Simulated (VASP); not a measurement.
# Sn3O2 (P-3m1) in VASP: a series of runs

Runs on Sn3O2. Level: PBE. Tasks: single point, relaxation of cell and atoms.

Everything below comes from runs of VASP 6.6.1. Logs are shortened: lines on timing, memory, paths and dates and some standing lists are left out, and cuts for length are marked.

**1. The cell of the first run**

The structure is trigonal, space group P-3m1 (No. 164). Conventional cell: a = 3.352 Å, b = 3.352 Å, c = 10.457 Å, α = 90.00°, β = 90.00°, γ = 120.00°. Sn (site symmetry -3m) has 6 O at 3.15 Å and 12 Sn at 3.35 to 4.11 Å within 4.2 Å. Sn (site symmetry 3m) has 3 O at 2.24 Å within 3.0 Å. O (site symmetry 3m) has 3 Sn at 2.24 Å within 3.0 Å.

**2. Single point, PBE**

INCAR

```
PREC = Accurate
ENCUT = 520
EDIFF = 1E-6
ISMEAR = 0
SIGMA = 0.1
LREAL = F
LASPH = T
NELM = 60
ALGO = Normal
ISIF = 2
LWAVE = F
LCHARG = F
GGA = PE
NBANDS = 35
```

KPOINTS

```
regular mesh
0
Gamma
  6 6 4
```

POSCAR

```
Sn3O2
1.0
    3.3520408472      0.0000000000      0.0000000000
   -1.6760204236      2.9029525282      0.0000000000
    0.0000000000      0.0000000000     10.4565680011
Sn O
3 2
Direct
    0.0000000000      0.0000000000      0.0000000000
    0.3333333333      0.6666666667      0.6531167823
    0.6666666667      0.3333333333      0.3468832177
    0.3333333333      0.6666666667      0.2382426880
    0.6666666667      0.3333333333      0.7617573120
```

Potentials or basis: VASP PAW PBE potentials, release 64 (Sn_d, O).

Command:

```bash
cat potpaw_PBE.64/Sn_d/POTCAR potpaw_PBE.64/O/POTCAR > POTCAR
mpirun -np 1 vasp_std > vasp.out
```

OUTCAR:

```text
PREC = Accurate
   ENCUT = 520
   EDIFF = 1E-6
   ISMEAR = 0
   LREAL = F
   LASPH = T
   NELM = 60
   ISIF = 2
   GGA = PE

 ion  position               nearest neighbor table
   1  0.000  0.000  0.000-
   2  0.333  0.667  0.653-   5 2.24   5 2.24   5 2.24   3 3.74   3 3.74   3 3.74
   3  0.667  0.333  0.347-   4 2.24   4 2.24   4 2.24   2 3.74   2 3.74   2 3.74
   4  0.333  0.667  0.238-   3 2.24   3 2.24   3 2.24
   5  0.667  0.333  0.762-   2 2.24   2 2.24   2 2.24

  LATTYP: Found a hexagonal cell.
 ALAT       =     3.3520408472
 C/A-ratio  =     3.1194631801

  Lattice vectors:

 A1 = (   3.3520408472,   0.0000000000,   0.0000000000)
 A2 = (  -1.6760204236,   2.9029525282,   0.0000000000)
 A3 = (   0.0000000000,   0.0000000000,  10.4565680011)

Analysis of symmetry for initial positions (statically):
=====================================================================
 Subroutine PRICEL returns:
 Original cell was already a primitive cell.

 Routine SETGRP: Setting up the symmetry group for a
 hexagonal supercell.

 Subroutine GETGRP returns: Found 12 space group operations
 (whereof 12 operations were pure point group operations)
 out of a pool of 24 trial point group operations.

The static configuration has the point symmetry D_3d.

Analysis of symmetry for dynamics (positions and initial velocities):
=====================================================================
 Subroutine PRICEL returns:
 Original cell was already a primitive cell.

 Routine SETGRP: Setting up the symmetry group for a
 hexagonal supercell.

 Subroutine GETGRP returns: Found 12 space group operations
 (whereof 12 operations were pure point group operations)
 out of a pool of 24 trial point group operations.

The dynamic configuration has the point symmetry D_3d.

 Subroutine INISYM returns: Found 12 space group operations
 (whereof 12 operations are pure point group operations),
 and found     1 'primitive' translations

----------------------------------------------------------------------------------------

                                     Primitive cell

  volume of cell :     101.7509

  direct lattice vectors                    reciprocal lattice vectors
     3.352040847  0.000000000  0.000000000     0.298325720  0.172238435  0.000000000
    -1.676020424  2.902952528  0.000000000     0.000000000  0.344476870  0.000000000
     0.000000000  0.000000000 10.456568001     0.000000000  0.000000000  0.095633673

  length of vectors
     3.352040847  3.352040847 10.456568001     0.344476870  0.344476870  0.095633673

  position of ions in fractional coordinates (direct lattice)
     0.000000000  0.000000000  0.000000000
     0.333333333  0.666666667  0.653116782
     0.666666667  0.333333333  0.346883218
     0.333333333  0.666666667  0.238242688
     0.666666667  0.333333333  0.761757312

  ion indices of the primitive-cell ions
   primitive index   ion index
                 1           1
                 2           2
                 3           3
                 4           4
                 5           5

----------------------------------------------------------------------------------------

 KPOINTS: regular mesh

Automatic generation of k-mesh.
 Grid dimensions read from file:
 generate k-points for:    6    6    4

 Generating k-lattice:

  Cartesian coordinates                     Fractional coordinates (reciprocal lattice)
     0.049720953  0.028706406  0.000000000     0.166666667  0.000000000  0.000000000
     0.000000000  0.057412812  0.000000000     0.000000000  0.166666667  0.000000000
     0.000000000  0.000000000  0.023908418     0.000000000  0.000000000  0.250000000

  Length of vectors
     0.057412812  0.057412812  0.023908418

  Shift w.r.t. Gamma in fractional coordinates (k-lattice)
     0.000000000  0.000000000  0.000000000

 Subroutine IBZKPT returns following result:
 ===========================================

 Found     24 irreducible k-points:

 Following reciprocal coordinates:
            Coordinates               Weight
  0.000000  0.000000  0.000000      1.000000
  0.166667 -0.000000  0.000000      6.000000
  0.333333 -0.000000  0.000000      6.000000
  0.500000 -0.000000  0.000000      3.000000
  0.166667  0.166667  0.000000      6.000000
  0.333333  0.166667  0.000000     12.000000
[... 16 lines left out ...]
  0.333333  0.166667  0.500000     12.000000
  0.333333  0.333333  0.500000      2.000000
   k-points           NKPTS =     24   k-points in BZ     NKDIM =     24   number of bands    NBANDS=     35
   number of dos      NEDOS =    301   number of ions     NIONS =      5
   total plane-waves  NPLWV =  62720
   dimension x,y,z NGX =    28 NGY =   28 NGZ =   80
   dimension x,y,z NGXF=    56 NGYF=   56 NGZF=  160
   ions per type =               3   2
   NGX,Y,Z   is equivalent  to a cutoff of  13.89, 13.89, 12.72 a.u.
   NGXF,Y,Z  is equivalent  to a cutoff of  27.77, 27.77, 25.44 a.u.
 SYSTEM =  unknown system
   PREC   = accura    normal or accurate (medium, high low for compatibility)
   ISTART =      0    job   : 0-new  1-cont  2-samecut
   ICHARG =      2    charge: 1-file 2-atom 10-const
   ISPIN  =      1    spin polarized calculation?
   LNONCOLLINEAR =      F non collinear calculations
   LSORBIT =      F    spin-orbit coupling
   LASPH  =      T    aspherical Exc in radial PAW
   ENCUT  =  520.0 eV  38.22 Ry    6.18 a.u.   6.23  6.23 19.44*2*pi/ulx,y,z
   NELM   =     60;   NELMIN=  2; NELMDL= -5     # of ELM steps
   EDIFF  = 0.1E-05   stopping-criterion for ELM
   LREAL  =      F    real-space projection
   EDIFFG = 0.1E-04   stopping-criterion for IOM
   NSW    =      0    number of steps for IOM
   IBRION =     -1    ionic relax: 0-MD 1-quasi-New 2-CG
   NFREE  =      0    steps in history (QN), initial steepest desc. (CG)
   ISIF   =      2    stress and relaxation
   ISYM   =      2    0-nonsym 1-usesym 2-fastsym
   POTIM  = 0.5000    time-step for ionic-motion
   TEBEG  =    0.0;   TEEND  =   0.0 temperature during run
   PSTRESS=    0.0 pullay stress
   NELECT =      54.0000    total number of electrons
   NUPDOWN=      -1.0000    fix difference up-down
   EMIN   =  10.00;   EMAX   =-10.00  energy-range for DOS
   EFERMI =   0.00;   METHOD = LEGACY
   ISMEAR =     0;   SIGMA  =   0.10  broadening in eV -4-tet -1-fermi 0-gaus
   EFERMI_NEDOS =   21; number of points for ismear=-14 and -15
   IALGO  =     38    algorithm
   IMIX   =      4    mixing-type and parameters
     AMIX     =   0.40;   BMIX     =  1.00
     AMIX_MAG =   1.60;   BMIX_MAG =  1.00
  volume/ion in A,a.u.               =      20.35       137.33
  Fermi-wavevector in a.u.,A,eV,Ry     =   1.325440  2.504718 23.902582  1.756790
  Thomas-Fermi vector in A             =   2.454900
   LORBIT       =      0    0 simple, 1 ext, 2 COOP (PROOUT), +10 PAW based schemes
   GGA     = PE    functional components
   LHFCALC =     F    Hartree Fock is set to
   AEXX    =    0.0000 exact exchange contribution
   IVDW    =     0    specifies the selected vdW correction
   LEPSILON=     F    determine dielectric tensor
   LRPA    =     F    only Hartree local field effects (RPA)
 non-spin polarized calculation
 Gauss-broadening in eV      SIGMA  =   0.10
  energy-cutoff  :      520.00
  volume of cell :      101.75
 maximum number of plane-waves:      2769
 NGX is ok and might be reduce to    28

 number of electron      54.0000006 magnetization

 Free energy of the ion-electron system (eV)
  ---------------------------------------------------
  ext. energy  EPLUGINS =         0.00000000
  ---------------------------------------------------
  free energy    TOTEN  =       -24.83978958 eV

  energy without entropy =      -24.82654860  energy(sigma->0) =      -24.83316909

 E-fermi :   7.2086     XC(G=0): -10.1465

 val. band max:        7.1342291742   @ k =   0.3333  -0.0000   0.0000
 cond. band min:       7.2158741783   @ k =   0.1667  -0.0000   0.2500
 fundamental gap:      0.0816450040
 Fermi energy:         7.2085690488

 k-point     1 :       0.0000    0.0000    0.0000
  band No.  band energies     occupation
      1     -14.9280      2.00000
      2     -14.9280      2.00000
      3     -14.9250      2.00000
      4     -14.9250      2.00000
      5     -14.9051      2.00000
      6     -14.8984      2.00000
[... 27 lines left out ...]
     34      14.8122      0.00000
     35      14.8122      0.00000

 k-point     2 :       0.1667   -0.0000    0.0000
  band No.  band energies     occupation
      1     -14.9981      2.00000
      2     -14.9932      2.00000
      3     -14.8885      2.00000
      4     -14.8854      2.00000
      5     -14.8714      2.00000
      6     -14.8578      2.00000
[... 27 lines left out ...]
     34      13.2304      0.00000
     35      14.2154      0.00000

 k-point     3 :       0.3333   -0.0000    0.0000
  band No.  band energies     occupation
      1     -15.1317      2.00000
      2     -15.1234      2.00000
      3     -14.8932      2.00000
      4     -14.8747      2.00000
      5     -14.8172      2.00000
      6     -14.8129      2.00000
[... 27 lines left out ...]
     34      12.3120      0.00000
     35      13.6642      0.00000
[... 723 lines left out ...]
 k-point    23 :       0.3333    0.1667    0.5000
  band No.  band energies     occupation
      1     -15.1614      2.00000
      2     -15.1571      2.00000
      3     -14.8872      2.00000
      4     -14.8728      2.00000
      5     -14.8375      2.00000
      6     -14.8209      2.00000
[... 27 lines left out ...]
     34      11.9323      0.00000
     35      12.6544      0.00000

 k-point    24 :       0.3333    0.3333    0.5000
  band No.  band energies     occupation
      1     -15.1579      2.00000
      2     -15.1579      2.00000
      3     -14.8604      2.00000
      4     -14.8364      2.00000
      5     -14.8359      2.00000
      6     -14.8325      2.00000
[... 27 lines left out ...]
     34      12.1903      0.00000
     35      12.1903      0.00000

------------------------ aborting loop because EDIFF is reached ----------------------------------------

  FORCE on cell =-STRESS in cart. coord.  units (eV):
  Direction    XX          YY          ZZ          XY          YZ          ZX
  --------------------------------------------------------------------------------------
  -------------------------------------------------------------------------------------
  Total        0.0329980      0.0329980      0.0473737      0.0000000      0.0000000      0.0000000
  in kB        0.5195889      0.5195889      0.7459503      0.0000000      0.0000000      0.0000000
  external PRESSURE =       0.5950427 kB  Pullay stress =       0.0000000 kB

 VOLUME and BASIS-vectors are now :
 -----------------------------------------------------------------------------
  energy-cutoff  :      520.00
  volume of cell :      101.75
      direct lattice vectors                 reciprocal lattice vectors
     3.352040847  0.000000000  0.000000000     0.298325720  0.172238435  0.000000000
    -1.676020424  2.902952528  0.000000000     0.000000000  0.344476870  0.000000000
     0.000000000  0.000000000 10.456568001     0.000000000  0.000000000  0.095633673

 POSITION                                       TOTAL-FORCE (eV/Angst)
 -----------------------------------------------------------------------------------
      0.00000      0.00000      0.00000        -0.000000      0.000000      0.000000
     -0.00000      1.93530      6.82936         0.000000     -0.000000     -0.083826
      1.67602      0.96765      3.62721        -0.000000      0.000000      0.083826
     -0.00000      1.93530      2.49120        -0.000000     -0.000000     -0.024053
      1.67602      0.96765      7.96537         0.000000      0.000000      0.024053
 -----------------------------------------------------------------------------------
    total drift:                                0.000000     -0.000000     -0.000000

  FREE ENERGIE OF THE ION-ELECTRON SYSTEM (eV)
  ---------------------------------------------------
  free  energy   TOTEN  =       -24.8397895770 eV

  energy  without entropy=      -24.8265485983  energy(sigma->0) =      -24.83316909
```

It took 42 s on 1 thread of Intel Xeon 6975P-C (Granite Rapids), shared host; peak memory 0.26 GiB.

What came out:

```
Free energy            : -24.8398 eV
Pressure               : 0.1 GPa
Largest force          : 0.084 eV/Å
Band gap on the k mesh : zero (bands 27 and 28 overlap by 1.85 eV)
```

Forces on the atoms (eV/Å):
```
Sn   0.000  0.000  0.000
Sn   0.000  0.000 -0.084
Sn   0.000  0.000  0.084
O    0.000  0.000 -0.024
O    0.000  0.000  0.024
```

Caveat: the k points lie up to 0.36 Å⁻¹ apart, too coarse for converged energies and pressures of a metal; spin-orbit coupling is left out, which moves the levels of the heavy elements.

**3. Single point, PBE**

This run uses another cell than the first one, of 19.75 Å³/atom.

INCAR

```
SYSTEM = Sn3O2
PREC     = Accurate       ! precision mode
ENCUT    = 520            ! plane-wave cutoff, eV
EDIFF    = 1E-7           ! SCF threshold, eV
ISMEAR   = 0              ! smearing method
SIGMA    = 0.1            ! smearing width, eV
LREAL    = .False.        ! projectors in reciprocal space
LASPH    = .True.         ! aspherical terms in the spheres
NELM     = 100            ! most SCF steps
ALGO     = Normal         ! electronic algorithm
ISIF     = 2              ! what is computed and relaxed
LWAVE    = .False.        ! write WAVECAR
LCHARG   = .False.        ! write CHGCAR
GGA      = PE             ! functional
NBANDS   = 35             ! bands
```

KPOINTS

```
regular mesh
0
Gamma
  12 12 4
  0 0 0
```

POSCAR

```
Sn3O2
1.0
    3.3261988945      0.0000000000      0.0000000000
   -1.6630994473      2.8805727407      0.0000000000
    0.0000000000      0.0000000000     10.3047901778
Sn O
3 2
Direct
    0.0000000000      0.0000000000      0.0000000000
    0.3333333333      0.6666666667      0.6556227889
    0.6666666667      0.3333333333      0.3443772111
    0.3333333333      0.6666666667      0.2265727342
    0.6666666667      0.3333333333      0.7734272658
```

Potentials or basis: VASP PAW PBE potentials, release 64 (Sn_d, O).

Command:

```bash
cat potpaw_PBE.64/Sn_d/POTCAR potpaw_PBE.64/O/POTCAR > POTCAR
mpirun -np 1 vasp_std > vasp.out
```

OUTCAR:

```text
SYSTEM = Sn3O2
   PREC = Accurate
   ENCUT = 520
   EDIFF = 1E-7
   ISMEAR = 0
   LREAL = .False.
   LASPH = .True.
   NELM = 100
   ISIF = 2
   GGA = PE

 ion  position               nearest neighbor table
   1  0.000  0.000  0.000-
   2  0.333  0.667  0.656-   5 2.27   5 2.27   5 2.27   3 3.74   3 3.74   3 3.74
   3  0.667  0.333  0.344-   4 2.27   4 2.27   4 2.27   2 3.74   2 3.74   2 3.74
   4  0.333  0.667  0.227-   3 2.27   3 2.27   3 2.27
   5  0.667  0.333  0.773-   2 2.27   2 2.27   2 2.27

  LATTYP: Found a hexagonal cell.
[... 1115 lines left out ...]
  --------------------------------------------------------------------------------------
  -------------------------------------------------------------------------------------
  Total        0.0459045      0.0459045      0.0141703     -0.0000000     -0.0000000      0.0000000
  in kB        0.7449022      0.7449022      0.2299453     -0.0000000     -0.0000000      0.0000000
  external PRESSURE =       0.5732499 kB  Pullay stress =       0.0000000 kB

 VOLUME and BASIS-vectors are now :
 -----------------------------------------------------------------------------
  energy-cutoff  :      520.00
  volume of cell :       98.73
      direct lattice vectors                 reciprocal lattice vectors
     3.326198895  0.000000000  0.000000000     0.300643477  0.173576592  0.000000000
    -1.663099447  2.880572741  0.000000000     0.000000000  0.347153184  0.000000000
     0.000000000  0.000000000 10.304790178     0.000000000  0.000000000  0.097042248

 POSITION                                       TOTAL-FORCE (eV/Angst)
 -----------------------------------------------------------------------------------
      0.00000      0.00000      0.00000        -0.000000      0.000000      0.000000
     -0.00000      1.92038      6.75606         0.000000      0.000000     -0.047526
      1.66310      0.96019      3.54873         0.000000      0.000000      0.047526
     -0.00000      1.92038      2.33478        -0.000000     -0.000000     -0.045314
      1.66310      0.96019      7.97001         0.000000      0.000000      0.045314
 -----------------------------------------------------------------------------------
    total drift:                                0.000000     -0.000000     -0.000000

  FREE ENERGIE OF THE ION-ELECTRON SYSTEM (eV)
  ---------------------------------------------------
  free  energy   TOTEN  =       -24.8108958248 eV

  energy  without entropy=      -24.7984413262  energy(sigma->0) =      -24.80466858
```

stdout:

```text
POSCAR found type information on POSCAR SnO
 POSCAR found :  2 types and       5 ions
 scaLAPACK will be used
 LDA part: xc-table for (Slater+PW92), standard interpolation
 POSCAR, INCAR and KPOINTS ok, starting setup
 FFT: planning ... GRIDC
 FFT: planning ... GRID_SOFT
 FFT: planning ... GRID
 WAVECAR not read
 entering main loop
```

Run time: 2.3 min. Hardware: 1 thread of Intel Xeon 6975P-C (Granite Rapids), shared host; peak memory 0.35 GiB.

Results:

```
Free energy            : -24.8109 eV
Pressure               : 0.1 GPa
Largest force          : 0.048 eV/Å
Band gap on the k mesh : zero (bands 27 and 28 overlap by 2.14 eV)
```

Forces on the atoms (eV/Å):
```
Sn   0.000  0.000  0.000
Sn   0.000  0.000 -0.048
Sn   0.000  0.000  0.048
O    0.000  0.000 -0.045
O    0.000  0.000  0.045
```

Levels at points of the mesh, in eV from the Fermi level:
```csv
k point,band 24,band 25,band 26,band 27,band 28,band 29,band 30,band 31
"(0.00, 0.00, 0.00)",-3.60,-3.60,-3.12,0.01,0.71,3.80,6.79,6.79
"(0.50, 0.00, 0.00)",-4.26,-3.32,-2.51,-2.25,-0.29,0.69,1.97,3.83
"(0.00, 0.00, 0.50)",-3.60,-3.60,-1.97,-1.29,2.45,2.46,6.58,6.58
"(0.50, 0.00, 0.50)",-4.29,-3.08,-2.49,-2.29,-0.18,0.26,2.62,3.19
```

Caveat: spin-orbit coupling is left out, which moves the levels of the heavy elements.

(Part 1 of 2 ends here.)

The gap in the log of VASP goes by the Fermi energy; the results here count the filled bands.